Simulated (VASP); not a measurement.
# As in VASP: single point with revPBE+D3(BJ)

Aim: the single point of As with revPBE+D3(BJ).

Program: VASP 6.6.1. These are calculated values, not measurements. Logs are shortened: lines on timing, memory, paths and dates and some standing lists are left out, and cuts for length are marked.

**1. The cell of the first run**

The cell holds a sheet with vacuum, 2 atoms: a = 3.565 Å, b = 3.565 Å, c = 26.600 Å, α = 90.00°, β = 90.00°, γ = 120.00°.

**2. Single point, revPBE+D3(BJ)**

Input file INCAR:

```
SYSTEM = As
ALGO = Normal
DIPOL = 0.5 0.5 0.289
EDIFF = 1E-6
ENCUT = 400
GGA = RE
GGA_COMPAT = .False.
IDIPOL = 3
ISIF = 2
ISMEAR = 0
IVDW = 12
LASPH = .True.
LCHARG = .True.
LDIPOL = .True.
LELF = .True.
LREAL = .False.
LVACPOTAV = .True.
LVHAR = .True.
LWAVE = .False.
NBANDS = 12
NELM = 120
NELMDL = -8
PREC = Accurate
SIGMA = 0.03
```

Input file KPOINTS:

```
k-points
0
Gamma
  12 12 1
  0 0 0
```

Input file POSCAR:

```
As
1.0
    3.5650564591      0.0000000000      0.0000000000
   -1.7825282296      3.0874294595      0.0000000000
    0.0000000000      0.0000000000     26.6000000028
As
2
Direct
    0.3333333333      0.6666666667      0.2630698096
    0.6666666667      0.3333333333      0.3158775588
```

Potentials or basis: VASP PAW PBE potentials, release 64 (As).

On the command line:

```bash
> cat potpaw_PBE.64/As/POTCAR > POTCAR
> mpirun -np 1 vasp_std > vasp.out
```

OUTCAR:

```text
SYSTEM = As
   EDIFF = 1E-6
   ENCUT = 400
   GGA = RE
   ISIF = 2
   ISMEAR = 0
   IVDW = 12
   LASPH = .True.
   LREAL = .False.
   NELM = 120
   NELMDL = -8
   PREC = Accurate
 IVDW          = 12

 ion  position               nearest neighbor table
   1  0.333  0.667  0.263-   2 2.49   2 2.49   2 2.49
   2  0.667  0.333  0.316-   1 2.49   1 2.49   1 2.49

  LATTYP: Found a hexagonal cell.
 ALAT       =     3.5650564591
 C/A-ratio  =     7.4613124106

  Lattice vectors:

 A1 = (   3.5650564591,   0.0000000000,   0.0000000000)
 A2 = (  -1.7825282296,   3.0874294595,   0.0000000000)
 A3 = (   0.0000000000,   0.0000000000,  26.6000000028)

Analysis of symmetry for initial positions (statically):
=====================================================================
 Subroutine PRICEL returns:
 Original cell was already a primitive cell.

 Routine SETGRP: Setting up the symmetry group for a
 hexagonal supercell.

 Subroutine GETGRP returns: Found 12 space group operations
 (whereof  6 operations were pure point group operations)
 out of a pool of 24 trial point group operations.

The static configuration has the point symmetry C_3v.
 The point group associated with its full space group is D_3d.

Analysis of symmetry for dynamics (positions and initial velocities):
=====================================================================
 Subroutine PRICEL returns:
 Original cell was already a primitive cell.

 Routine SETGRP: Setting up the symmetry group for a
 hexagonal supercell.

 Subroutine GETGRP returns: Found 12 space group operations
 (whereof  6 operations were pure point group operations)
 out of a pool of 24 trial point group operations.

The dynamic configuration has the point symmetry C_3v.
 The point group associated with its full space group is D_3d.

 Subroutine INISYM returns: Found 12 space group operations
 (whereof  6 operations are pure point group operations),
 and found     1 'primitive' translations

----------------------------------------------------------------------------------------

                                     Primitive cell

  volume of cell :     292.7825

  direct lattice vectors                    reciprocal lattice vectors
     3.565056459  0.000000000  0.000000000     0.280500467  0.161947020  0.000000000
    -1.782528230  3.087429460  0.000000000     0.000000000  0.323894040  0.000000000
     0.000000000  0.000000000 26.600000003     0.000000000  0.000000000  0.037593985

  length of vectors
     3.565056459  3.565056459 26.600000003     0.323894040  0.323894040  0.037593985

  position of ions in fractional coordinates (direct lattice)
     0.333333333  0.666666667  0.263069810
     0.666666667  0.333333333  0.315877559

  ion indices of the primitive-cell ions
   primitive index   ion index
                 1           1
                 2           2

----------------------------------------------------------------------------------------

 KPOINTS: k-points

Automatic generation of k-mesh.
 Grid dimensions read from file:
 generate k-points for:   12   12    1

 Generating k-lattice:

  Cartesian coordinates                     Fractional coordinates (reciprocal lattice)
     0.023375039  0.013495585  0.000000000     0.083333333  0.000000000  0.000000000
     0.000000000  0.026991170  0.000000000     0.000000000  0.083333333  0.000000000
     0.000000000  0.000000000  0.037593985     0.000000000  0.000000000  1.000000000

  Length of vectors
     0.026991170  0.026991170  0.037593985

  Shift w.r.t. Gamma in fractional coordinates (k-lattice)
     0.000000000  0.000000000  0.000000000

 Subroutine IBZKPT returns following result:
 ===========================================

 Found     19 irreducible k-points:

 Following reciprocal coordinates:
            Coordinates               Weight
  0.000000  0.000000  0.000000      1.000000
  0.083333  0.000000  0.000000      6.000000
  0.166667 -0.000000  0.000000      6.000000
  0.250000  0.000000  0.000000      6.000000
  0.333333  0.000000  0.000000      6.000000
  0.416667  0.000000  0.000000      6.000000
[... 11 lines left out ...]
  0.333333  0.250000  0.000000     12.000000
  0.333333  0.333333  0.000000      2.000000
   k-points           NKPTS =     19   k-points in BZ     NKDIM =     19   number of bands    NBANDS=     12
   number of dos      NEDOS =    301   number of ions     NIONS =      2
   total plane-waves  NPLWV = 103680
   dimension x,y,z NGX =    24 NGY =   24 NGZ =  180
   dimension x,y,z NGXF=    48 NGYF=   48 NGZF=  360
   ions per type =               2
   NGX,Y,Z   is equivalent  to a cutoff of  11.19, 11.19, 11.25 a.u.
   NGXF,Y,Z  is equivalent  to a cutoff of  22.38, 22.38, 22.50 a.u.
 SYSTEM =  As
   PREC   = accura    normal or accurate (medium, high low for compatibility)
   ISTART =      0    job   : 0-new  1-cont  2-samecut
   ICHARG =      2    charge: 1-file 2-atom 10-const
   ISPIN  =      1    spin polarized calculation?
   LNONCOLLINEAR =      F non collinear calculations
   LSORBIT =      F    spin-orbit coupling
   LASPH  =      T    aspherical Exc in radial PAW
   ENCUT  =  400.0 eV  29.40 Ry    5.42 a.u.   5.81  5.81 43.38*2*pi/ulx,y,z
   NELM   =    120;   NELMIN=  2; NELMDL= -8     # of ELM steps
   EDIFF  = 0.1E-05   stopping-criterion for ELM
   LREAL  =      F    real-space projection
   EDIFFG = 0.1E-04   stopping-criterion for IOM
   NSW    =      0    number of steps for IOM
   IBRION =     -1    ionic relax: 0-MD 1-quasi-New 2-CG
   NFREE  =      0    steps in history (QN), initial steepest desc. (CG)
   ISIF   =      2    stress and relaxation
   ISYM   =      2    0-nonsym 1-usesym 2-fastsym
   POTIM  = 0.5000    time-step for ionic-motion
   TEBEG  =    0.0;   TEEND  =   0.0 temperature during run
   PSTRESS=    0.0 pullay stress
   NELECT =      10.0000    total number of electrons
   NUPDOWN=      -1.0000    fix difference up-down
   EMIN   =  10.00;   EMAX   =-10.00  energy-range for DOS
   EFERMI =   0.00;   METHOD = LEGACY
   ISMEAR =     0;   SIGMA  =   0.03  broadening in eV -4-tet -1-fermi 0-gaus
   EFERMI_NEDOS =   21; number of points for ismear=-14 and -15
   IALGO  =     38    algorithm
   IMIX   =      4    mixing-type and parameters
     AMIX     =   0.40;   BMIX     =  1.00
     AMIX_MAG =   1.60;   BMIX_MAG =  1.00
  volume/ion in A,a.u.               =     146.39       987.90
  Fermi-wavevector in a.u.,A,eV,Ry     =   0.531161  1.003749  3.838644  0.282132
  Thomas-Fermi vector in A             =   1.554058
   LORBIT       =      0    0 simple, 1 ext, 2 COOP (PROOUT), +10 PAW based schemes
   GGA     = RE    functional components
   LHFCALC =     F    Hartree Fock is set to
   AEXX    =    0.0000 exact exchange contribution
   IVDW    =    12    specifies the selected vdW correction
   LEPSILON=     F    determine dielectric tensor
   LRPA    =     F    only Hartree local field effects (RPA)
 non-spin polarized calculation
 Gauss-broadening in eV      SIGMA  =   0.03
  energy-cutoff  :      400.00
  volume of cell :      292.78
 maximum number of plane-waves:      5356
 NGX is ok and might be reduce to    24

 dipolmoment           0.000000      0.000000     -0.000005 electrons x Angstroem

 number of electron      10.0000000 magnetization

 dipolmoment           0.000000      0.000000      0.000002 electrons x Angstroem

 Free energy of the ion-electron system (eV)
  ---------------------------------------------------
  ext. energy  EPLUGINS =         0.00000000
  ---------------------------------------------------
  free energy    TOTEN  =        -8.82558043 eV

  energy without entropy =       -8.82558043  energy(sigma->0) =       -8.82558043

 E-fermi :  -3.5237     XC(G=0):  -1.9971

 val. band max:       -3.7083320925   @ k =   0.0000   0.0000   0.0000
 cond. band min:      -2.1494166722   @ k =   0.3333   0.0000   0.0000
 fundamental gap:      1.5589154203
 Fermi energy:        -3.5236561707

 k-point     1 :       0.0000    0.0000    0.0000
  band No.  band energies     occupation
      1     -17.4118      2.00000
      2     -11.0281      2.00000
      3      -4.4523      2.00000
      4      -3.7083      2.00000
      5      -3.7083      2.00000
      6      -1.6022      0.00000
      7      -0.2030      0.00000
      8      -0.2030      0.00000
      9       0.9151      0.00000
     10       1.1311      0.00000
     11       1.5672      0.00000
     12       1.8681      0.00000

 k-point     2 :       0.0833    0.0000    0.0000
  band No.  band energies     occupation
      1     -17.3167      2.00000
      2     -11.0074      2.00000
      3      -4.6195      2.00000
      4      -4.4045      2.00000
      5      -3.9247      2.00000
      6      -1.0253      0.00000
      7      -0.2864      0.00000
      8       0.0135      0.00000
      9       1.0587      0.00000
     10       1.2450      0.00000
     11       1.6770      0.00000
     12       1.9819      0.00000

 k-point     3 :       0.1667   -0.0000    0.0000
  band No.  band energies     occupation
      1     -17.0343      2.00000
      2     -10.9922      2.00000
      3      -5.9977      2.00000
      4      -4.4017      2.00000
      5      -4.2982      2.00000
      6      -1.4415      0.00000
      7       0.4294      0.00000
      8       0.4309      0.00000
      9       1.4137      0.00000
     10       1.6094      0.00000
     11       2.0047      0.00000
     12       2.3120      0.00000
[... 211 lines left out ...]
 k-point    18 :       0.3333    0.2500    0.0000
  band No.  band energies     occupation
      1     -14.3943      2.00000
      2     -13.1392      2.00000
      3      -8.0075      2.00000
      4      -6.3275      2.00000
      5      -5.4027      2.00000
      6      -1.5916      0.00000
      7       0.3176      0.00000
      8       0.9485      0.00000
      9       4.0562      0.00000
     10       4.6364      0.00000
     11       4.7460      0.00000
     12       5.2867      0.00000

 k-point    19 :       0.3333    0.3333    0.0000
  band No.  band energies     occupation
      1     -13.7484      2.00000
      2     -13.7484      2.00000
      3      -8.2479      2.00000
      4      -5.8449      2.00000
      5      -5.8449      2.00000
      6      -1.8452      0.00000
      7       0.8084      0.00000
      8       0.8084      0.00000
      9       4.3832      0.00000
     10       5.3078      0.00000
     11       5.3078      0.00000
     12       6.0430      0.00000

------------------------ aborting loop because EDIFF is reached ----------------------------------------

 Edisp (eV)   -0.86650

 E8    (eV) :    -0.6226

  FORCE on cell =-STRESS in cart. coord.  units (eV):
  Direction    XX          YY          ZZ          XY          YZ          ZX
  --------------------------------------------------------------------------------------
  -------------------------------------------------------------------------------------
  Total       0.05980     0.05980     0.10434    -0.00000     0.00000     0.00000
  in kB       0.32726     0.32726     0.57098    -0.00000     0.00000     0.00000
  external pressure =        0.41 kB  Pullay stress =        0.00 kB

 VOLUME and BASIS-vectors are now :
 -----------------------------------------------------------------------------
  energy-cutoff  :      400.00
  volume of cell :      292.78
      direct lattice vectors                 reciprocal lattice vectors
     3.565056459  0.000000000  0.000000000     0.280500467  0.161947020  0.000000000
    -1.782528230  3.087429460  0.000000000     0.000000000  0.323894040  0.000000000
     0.000000000  0.000000000 26.600000003     0.000000000  0.000000000  0.037593985

 POSITION                                       TOTAL-FORCE (eV/Angst)
 -----------------------------------------------------------------------------------
     -0.00000      2.05829      6.99766        -0.000000      0.000000     -0.078821
      1.78253      1.02914      8.40234         0.000000     -0.000000      0.078821
 -----------------------------------------------------------------------------------
    total drift:                                0.000000     -0.000000      0.000010

  FREE ENERGIE OF THE ION-ELECTRON SYSTEM (eV)
  ---------------------------------------------------
  free  energy   TOTEN  =        -9.6920796261 eV

  energy  without entropy=       -9.6920796261  energy(sigma->0) =       -9.69207963

 vacuum level on the upper side and lower side of the slab         1.437         1.437
```

Run time: 66 s. Hardware: 1 thread of Intel Xeon 8481C, shared host; peak memory 0.31 GiB.

Results:

| Quantity | Value |
| --- | --- |
| Free energy | -9.6921 eV |
| Largest force | 0.079 eV/Å |
| Band gap on the k mesh | 1.56 eV (least direct gap 2.11 eV) |
| Dispersion energy per atom | -0.433 eV |

Forces on the atoms (eV/Å):
```
As   0.000  0.000 -0.079
As   0.000  0.000  0.079
```

Levels at points of the mesh, in eV from the valence-band top:
```csv
k point,band 2,band 3,band 4,band 5,band 6,band 7,band 8,band 9
"(0.00, 0.00, 0.00)",-7.32,-0.74,0.00,0.00,2.11,3.51,3.51,4.62
"(0.50, 0.00, 0.00)",-9.22,-3.57,-1.95,-1.73,1.95,3.02,4.48,6.19
```

Caveat: the PAW data sets were made with another functional, which shifts forces and pressure a little.
